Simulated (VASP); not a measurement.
# TaAs (I4_1md) in VASP: notebook

Runs on TaAs. Level: PBE. Tasks: single point.

All numbers are computed with VASP 6.6.1; they aren't measurements. Logs are shortened: lines on timing, memory, paths and dates and some standing lists are left out, and cuts for length are marked.

**1. The cell of the first run**

Symmetry: I4_1md, No. 109, tetragonal system. The conventional cell has a = 3.463 Å, b = 3.463 Å, c = 11.735 Å, α = 90.00°, β = 90.00°, γ = 90.00°. Ta (site symmetry 2mm) has 6 As at 2.62 to 2.63 Å and 8 Ta at 3.41 to 3.46 Å within 3.5 Å. As (site symmetry 2mm) has 6 Ta at 2.62 to 2.63 Å and 8 As at 3.41 to 3.46 Å within 3.5 Å.

**2. Single point, PBE**

Contents of INCAR:

```
SYSTEM = TaAs
PREC = Accurate
ENCUT = 520
EDIFF = 1E-6
ISMEAR = 0
SIGMA = 0.1
LREAL = .False.
LASPH = .True.
NELM = 60
ALGO = Normal
ISIF = 2
LWAVE = .False.
LCHARG = .True.
GGA = PE
LELF = .True.
LVHAR = .True.
NBANDS = 24
```

Contents of KPOINTS:

```
Automatic mesh
0
Gamma
  18 18 18
  0 0 0
```

Contents of POSCAR:

```
TaAs
1.0
   -1.7314485851      1.7314485851      5.8672939468
    1.7314485851     -1.7314485851      5.8672939468
    1.7314485851      1.7314485851     -5.8672939468
Ta As
2 2
Direct
    0.5001741996      1.0001741996      0.5000000000
    0.7501741996      0.7501741996      0.0000000000
    0.0824252204      0.5824252204      0.5000000000
    0.3324252204      0.3324252204      0.0000000000
```

Potentials or basis: VASP PAW PBE potentials, release 64 (Ta_pv, As).

Started as:

```
$ cat potpaw_PBE.64/Ta_pv/POTCAR potpaw_PBE.64/As/POTCAR > POTCAR
$ mpirun -np 1 vasp_std > vasp.out
```

OUTCAR:

```text
SYSTEM = TaAs
   PREC = Accurate
   ENCUT = 520
   EDIFF = 1E-6
   ISMEAR = 0
   LREAL = .False.
   LASPH = .True.
   NELM = 60
   ISIF = 2
   GGA = PE

 ion  position               nearest neighbor table
   1  0.500  0.000  0.500-   4 2.62   4 2.62   3 2.63   3 2.63   3 2.63   3 2.63   2 3.41   2 3.41
                             2 3.41   2 3.41
   2  0.750  0.750  0.000-   3 2.62   3 2.62   4 2.63   4 2.63   4 2.63   4 2.63   1 3.41   1 3.41
                             1 3.41   1 3.41
   3  0.082  0.582  0.500-   2 2.62   2 2.62   1 2.63   1 2.63   1 2.63   1 2.63
   4  0.332  0.332  0.000-   1 2.62   1 2.62   2 2.63   2 2.63   2 2.63   2 2.63

  LATTYP: Found a body centered tetragonal cell.
 ALAT       =     3.4628971702
 C/A-ratio  =     3.3886619547

  Lattice vectors:

 A1 = (  -1.7314485851,   1.7314485851,   5.8672939468)
 A2 = (   1.7314485851,  -1.7314485851,   5.8672939468)
 A3 = (   1.7314485851,   1.7314485851,  -5.8672939468)

Analysis of symmetry for initial positions (statically):
=====================================================================
 Subroutine PRICEL returns:
 Original cell was already a primitive cell.

 Routine SETGRP: Setting up the symmetry group for a
 body centered tetragonal supercell.

 Subroutine GETGRP returns: Found  8 space group operations
 (whereof  4 operations were pure point group operations)
 out of a pool of 16 trial point group operations.

The static configuration has the point symmetry C_2v.
 The point group associated with its full space group is C_4v.

Analysis of symmetry for dynamics (positions and initial velocities):
=====================================================================
 Subroutine PRICEL returns:
 Original cell was already a primitive cell.

 Routine SETGRP: Setting up the symmetry group for a
 body centered tetragonal supercell.

 Subroutine GETGRP returns: Found  8 space group operations
 (whereof  4 operations were pure point group operations)
 out of a pool of 16 trial point group operations.

The dynamic configuration has the point symmetry C_2v.
 The point group associated with its full space group is C_4v.

 Subroutine INISYM returns: Found  8 space group operations
 (whereof  4 operations are pure point group operations),
 and found     1 'primitive' translations

----------------------------------------------------------------------------------------

                                     Primitive cell

  volume of cell :      70.3586

  direct lattice vectors                    reciprocal lattice vectors
    -1.731448585  1.731448585  5.867293947     0.000000000  0.288775540  0.085218161
     1.731448585 -1.731448585  5.867293947     0.288775540  0.000000000  0.085218161
     1.731448585  1.731448585 -5.867293947     0.288775540  0.288775540  0.000000000

  length of vectors
     6.357748553  6.357748553  6.357748553     0.301087109  0.301087109  0.408390285

  position of ions in fractional coordinates (direct lattice)
     0.500174200  0.000174200  0.500000000
     0.750174200  0.750174200  0.000000000
     0.082425220  0.582425220  0.500000000
     0.332425220  0.332425220  0.000000000

  ion indices of the primitive-cell ions
   primitive index   ion index
                 1           1
                 2           2
                 3           3
                 4           4

----------------------------------------------------------------------------------------

 KPOINTS: Automatic mesh

Automatic generation of k-mesh.
 Grid dimensions read from file:
 generate k-points for:   18   18   18

 Generating k-lattice:

  Cartesian coordinates                     Fractional coordinates (reciprocal lattice)
     0.000000000  0.016043086  0.004734342     0.055555556 -0.000000000  0.000000000
     0.016043086  0.000000000  0.004734342    -0.000000000  0.055555556  0.000000000
     0.016043086  0.016043086  0.000000000     0.000000000  0.000000000  0.055555556

  Length of vectors
     0.016727062  0.016727062  0.022688349

  Shift w.r.t. Gamma in fractional coordinates (k-lattice)
     0.000000000  0.000000000  0.000000000

 Subroutine IBZKPT returns following result:
 ===========================================

 Found    480 irreducible k-points:

 Following reciprocal coordinates:
            Coordinates               Weight
  0.000000  0.000000  0.000000      1.000000
  0.055556  0.000000 -0.000000      8.000000
  0.111111  0.000000 -0.000000      8.000000
  0.166667  0.000000 -0.000000      8.000000
  0.222222  0.000000  0.000000      8.000000
  0.277778  0.000000 -0.000000      8.000000
[... 16 lines left out ...]
 -0.277778  0.055556  0.000000     16.000000
 -0.222222  0.055556 -0.000000     16.000000
 [... further k-points ...]
   k-points           NKPTS =    480   k-points in BZ     NKDIM =    480   number of bands    NBANDS=     24
   number of dos      NEDOS =    301   number of ions     NIONS =      4
   total plane-waves  NPLWV = 110592
   dimension x,y,z NGX =    48 NGY =   48 NGZ =   48
   dimension x,y,z NGXF=    96 NGYF=   96 NGZF=   96
   ions per type =               2   2
   NGX,Y,Z   is equivalent  to a cutoff of  12.55, 12.55, 12.55 a.u.
   NGXF,Y,Z  is equivalent  to a cutoff of  25.10, 25.10, 25.10 a.u.
 SYSTEM =  TaAs
   PREC   = accura    normal or accurate (medium, high low for compatibility)
   ISTART =      0    job   : 0-new  1-cont  2-samecut
   ICHARG =      2    charge: 1-file 2-atom 10-const
   ISPIN  =      1    spin polarized calculation?
   LNONCOLLINEAR =      F non collinear calculations
   LSORBIT =      F    spin-orbit coupling
   LASPH  =      T    aspherical Exc in radial PAW
   ENCUT  =  520.0 eV  38.22 Ry    6.18 a.u.  11.82 11.82 11.82*2*pi/ulx,y,z
   NELM   =     60;   NELMIN=  2; NELMDL= -5     # of ELM steps
   EDIFF  = 0.1E-05   stopping-criterion for ELM
   LREAL  =      F    real-space projection
[... 7 lines left out ...]
   TEBEG  =    0.0;   TEEND  =   0.0 temperature during run
   PSTRESS=    0.0 pullay stress
   NELECT =      32.0000    total number of electrons
   NUPDOWN=      -1.0000    fix difference up-down
   EMIN   =  10.00;   EMAX   =-10.00  energy-range for DOS
   EFERMI =   0.00;   METHOD = LEGACY
   ISMEAR =     0;   SIGMA  =   0.10  broadening in eV -4-tet -1-fermi 0-gaus
   EFERMI_NEDOS =   21; number of points for ismear=-14 and -15
   IALGO  =     38    algorithm
   IMIX   =      4    mixing-type and parameters
     AMIX     =   0.40;   BMIX     =  1.00
     AMIX_MAG =   1.60;   BMIX_MAG =  1.00
  volume/ion in A,a.u.               =      17.59       118.70
  Fermi-wavevector in a.u.,A,eV,Ry     =   1.258981  2.379129 21.565682  1.585033
  Thomas-Fermi vector in A             =   2.392563
   LORBIT       =      0    0 simple, 1 ext, 2 COOP (PROOUT), +10 PAW based schemes
   GGA     = PE    functional components
   LHFCALC =     F    Hartree Fock is set to
   AEXX    =    0.0000 exact exchange contribution
   IVDW    =     0    specifies the selected vdW correction
   LEPSILON=     F    determine dielectric tensor
   LRPA    =     F    only Hartree local field effects (RPA)
 non-spin polarized calculation
 Gauss-broadening in eV      SIGMA  =   0.10
  energy-cutoff  :      520.00
  volume of cell :       70.36
 maximum number of plane-waves:      1930
   NGX = 23   NGY = 23   NGZ = 23

 number of electron      32.0000002 magnetization

 Free energy of the ion-electron system (eV)
  ---------------------------------------------------
  ext. energy  EPLUGINS =         0.00000000
  ---------------------------------------------------
  free energy    TOTEN  =       -35.11802675 eV

  energy without entropy =      -35.11634667  energy(sigma->0) =      -35.11718671

 E-fermi :   6.8671     XC(G=0): -11.8560

 val. band max:        6.8574732945   @ k =  -0.3333   0.4444   0.3333
 cond. band min:       6.8672300429   @ k =  -0.1111  -0.4444   0.1111
 fundamental gap:      0.0097567484
 Fermi energy:         6.8670773127

 k-point     1 :       0.0000    0.0000    0.0000
  band No.  band energies     occupation
      1     -28.1310      2.00000
      2     -28.1004      2.00000
      3     -28.1004      2.00000
      4     -27.9550      2.00000
      5     -27.9550      2.00000
      6     -27.9014      2.00000
[... 16 lines left out ...]
     23      10.8966      0.00000
     24      10.8972      0.00000

 k-point     2 :       0.0556    0.0000   -0.0000
  band No.  band energies     occupation
      1     -28.1301      2.00000
      2     -28.1042      2.00000
      3     -28.1000      2.00000
      4     -27.9595      2.00000
      5     -27.9545      2.00000
      6     -27.9018      2.00000
[... 16 lines left out ...]
     23      10.5508      0.00000
     24      11.0461      0.00000

 k-point     3 :       0.1111    0.0000   -0.0000
  band No.  band energies     occupation
      1     -28.1311      2.00000
      2     -28.1116      2.00000
      3     -28.0988      2.00000
      4     -27.9719      2.00000
      5     -27.9530      2.00000
      6     -27.9034      2.00000
[... 16 lines left out ...]
     23      10.6724      0.00000
     24      11.4405      0.00000

 k-point     4 :       0.1667    0.0000   -0.0000
  band No.  band energies     occupation
      1     -28.1458      2.00000
      2     -28.1094      2.00000
      3     -28.0969      2.00000
      4     -27.9904      2.00000
      5     -27.9508      2.00000
      6     -27.9065      2.00000
[... 16 lines left out ...]
     23      10.9629      0.00000
     24      11.9696      0.00000

 k-point     5 :       0.2222    0.0000    0.0000
  band No.  band energies     occupation
      1     -28.1698      2.00000
      2     -28.1007      2.00000
      3     -28.0946      2.00000
      4     -28.0120      2.00000
      5     -27.9480      2.00000
      6     -27.9112      2.00000
[... 451 lines left out ...]
 k-point    22 :      -0.3333    0.0556    0.0000
  band No.  band energies     occupation
      1     -28.2202      2.00000
      2     -28.0965      2.00000
      3     -28.0858      2.00000
      4     -28.0467      2.00000
      5     -27.9470      2.00000
      6     -27.9209      2.00000
[... 16 lines left out ...]
     23      11.4710      0.00000
     24      12.9571      0.00000

 k-point    23 :      -0.2778    0.0556    0.0000
  band No.  band energies     occupation
      1     -28.1954      2.00000
      2     -28.0997      2.00000
      3     -28.0894      2.00000
      4     -28.0330      2.00000
      5     -27.9496      2.00000
      6     -27.9141      2.00000
[... 16 lines left out ...]
     23      11.5640      0.00000
     24      12.6405      0.00000

 k-point    24 :      -0.2222    0.0556   -0.0000
  band No.  band energies     occupation
      1     -28.1691      2.00000
      2     -28.1052      2.00000
      3     -28.0955      2.00000
      4     -28.0119      2.00000
      5     -27.9525      2.00000
      6     -27.9085      2.00000
[... 16 lines left out ...]
     23      11.4549      0.00000
     24      12.1770      0.00000

 [... further k-points ...]

------------------------ aborting loop because EDIFF is reached ----------------------------------------

  FORCE on cell =-STRESS in cart. coord.  units (eV):
  Direction    XX          YY          ZZ          XY          YZ          ZX
  --------------------------------------------------------------------------------------
  -------------------------------------------------------------------------------------
  Total        0.2054879      0.2054879      0.1538992      0.0000000      0.0000000      0.0000000
  in kB        4.6792883      4.6792883      3.5045310      0.0000000      0.0000000      0.0000000
  external PRESSURE =       4.2877025 kB  Pullay stress =       0.0000000 kB

 VOLUME and BASIS-vectors are now :
 -----------------------------------------------------------------------------
  energy-cutoff  :      520.00
  volume of cell :       70.36
      direct lattice vectors                 reciprocal lattice vectors
    -1.731448585  1.731448585  5.867293947     0.000000000  0.288775540  0.085218161
     1.731448585 -1.731448585  5.867293947     0.288775540  0.000000000  0.085218161
     1.731448585  1.731448585 -5.867293947     0.288775540  0.288775540  0.000000000

 POSITION                                       TOTAL-FORCE (eV/Angst)
 -----------------------------------------------------------------------------------
      0.00000      1.73145      0.00204        -0.000000     -0.000000      0.002033
      0.00000      0.00000      8.80299        -0.000000     -0.000000      0.002033
      1.73145      0.00000      0.96723         0.000000      0.000000     -0.002033
      0.00000      0.00000      3.90087         0.000000      0.000000     -0.002033
 -----------------------------------------------------------------------------------
    total drift:                                0.000000      0.000000     -0.000026

  FREE ENERGIE OF THE ION-ELECTRON SYSTEM (eV)
  ---------------------------------------------------
  free  energy   TOTEN  =       -35.1180267475 eV

  energy  without entropy=      -35.1163466668  energy(sigma->0) =      -35.11718671
```

Run time: 18 min. Hardware: 1 thread of AMD EPYC 9R45 (Zen 5), shared host; peak memory 0.85 GiB.

Results:

```yaml
Free_energy: -35.1180 eV
Pressure: 0.4 GPa
Band_gap_on_the_k_mesh: zero (bands 16 and 17 overlap by 0.02 eV)
```

Forces in eV/Å, atoms in the order of the input:
```
Ta   0.000  0.000  0.002
Ta   0.000  0.000  0.002
As   0.000  0.000 -0.002
As   0.000  0.000 -0.002
```

Levels at points of the mesh, in eV from the Fermi level:
| k point | band 13 | band 14 | band 15 | band 16 | band 17 | band 18 | band 19 | band 20 |
| --- | --- | --- | --- | --- | --- | --- | --- | --- |
| (0.00, 0.00, 0.00) | -2.31 | -1.90 | -1.63 | -1.63 | 0.88 | 1.54 | 2.32 | 3.03 |
| (0.50, 0.00, 0.00) | -2.43 | -2.29 | -1.53 | -0.25 | 0.12 | 1.36 | 2.23 | 2.41 |
| (0.50, 0.50, 0.00) | -3.16 | -3.16 | -1.12 | -1.12 | 2.74 | 2.74 | 3.02 | 3.02 |
| (0.50, 0.50, 0.50) | -2.75 | -2.75 | -0.95 | -0.95 | 1.19 | 1.19 | 2.27 | 2.27 |

Caveat: spin-orbit coupling is left out, which moves the levels of the heavy elements.

**3. Single point, PBE**

Contents of INCAR:

```
SYSTEM = TaAs
PREC = Accurate ; ENCUT = 520
EDIFF = 1E-6 ; ISMEAR = -1
SIGMA = 0.15 ; LREAL = .FALSE.
LASPH = .TRUE. ; NELM = 100
ALGO = Normal ; ISIF = 2
LWAVE = .FALSE. ; LCHARG = .FALSE.
GGA = PE ; NBANDS = 24
```

Contents of KPOINTS:

```
regular mesh
0
G
  18 18 18
  0 0 0
```

Contents of POSCAR:

```
TaAs
1.0
   -1.7319944727      1.7319944727      5.8664873575
    1.7319944727     -1.7319944727      5.8664873575
    1.7319944727      1.7319944727     -5.8664873575
Ta As
2 2
Direct
    0.5001820309      1.0001820309      0.5000000000
    0.7501820309      0.7501820309      0.0000000000
    0.0824173891      0.5824173891      0.5000000000
    0.3324173891      0.3324173891      0.0000000000
```

Potentials or basis: VASP PAW PBE potentials, release 64 (Ta_pv, As).

Started as:

```
$ cat potpaw_PBE.64/Ta_pv/POTCAR potpaw_PBE.64/As/POTCAR > POTCAR
$ mpirun -np 1 vasp_std > vasp.out
```

Wall time 18 min (1 thread of AMD EPYC 9R45 (Zen 5), shared host); peak memory 0.85 GiB.

Results (log left out):

- Free energy: -35.1394 eV
- Pressure: 0.4 GPa
- Band gap on the k mesh: zero (bands 16 and 17 overlap by 0.02 eV)

Stress tensor (GPa, compression positive):
```
0.47 0.00 0.00
0.00 0.47 0.00
0.00 0.00 0.36
```

Levels at points of the mesh, in eV from the Fermi level:
```tsv
k point	band 14	band 15	band 16	band 17	band 18	band 19
(0.00, 0.00, 0.00)	-1.85	-1.59	-1.59	0.92	1.59	2.37
(0.50, 0.00, 0.00)	-2.24	-1.49	-0.20	0.17	1.41	2.27
(0.50, 0.50, 0.00)	-3.11	-1.08	-1.08	2.78	2.78	3.06
(0.50, 0.50, 0.50)	-2.70	-0.91	-0.91	1.23	1.23	2.32
```

Caveat: spin-orbit coupling is left out, which moves the levels of the heavy elements.

The gap in the log of VASP goes by the Fermi energy; the results here count the filled bands.